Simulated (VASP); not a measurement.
A run of VASP 6.6.1 is set up as follows.

Contents of INCAR:

```
PREC = Accurate
ENCUT = 500
EDIFF = 1E-6
ISMEAR = 0
SIGMA = 0.05
LREAL = False
LASPH = True
NELM = 120
ALGO = Normal
ISIF = 2
LWAVE = False
LCHARG = False
GGA = PE
NBANDS = 14
GGA_COMPAT = False
```

KPOINTS

```
regular mesh
0
Gamma
  14 14 14
```

Contents of POSCAR:

```
Bi
1.0
   -1.9900521808      1.9900521808      1.9900521808
    1.9900521808     -1.9900521808      1.9900521808
    1.9900521808      1.9900521808     -1.9900521808
Bi
1
Direct
    0.0000000000      0.0000000000      0.0000000000
```

Potentials or basis: VASP PAW PBE potentials, release 64 (Bi_d).

Command:

```console
$ cat potpaw_PBE.64/Bi_d/POTCAR > POTCAR
$ mpirun -np 1 vasp_std > vasp.out
```

Task: Estimate the pressure.

Result: 0.0 GPa.

Task: Predict the band gap on the k mesh.

Result: Zero (an odd number of electrons rules out a gap without spin polarisation).

Caveat: spin-orbit coupling is left out, which moves the levels of the heavy elements.

Run time: the PBE single point behind this took 21 s of wall time on one MPI rank of Intel Xeon 8481C. The host was shared with other jobs, which can slow a run.
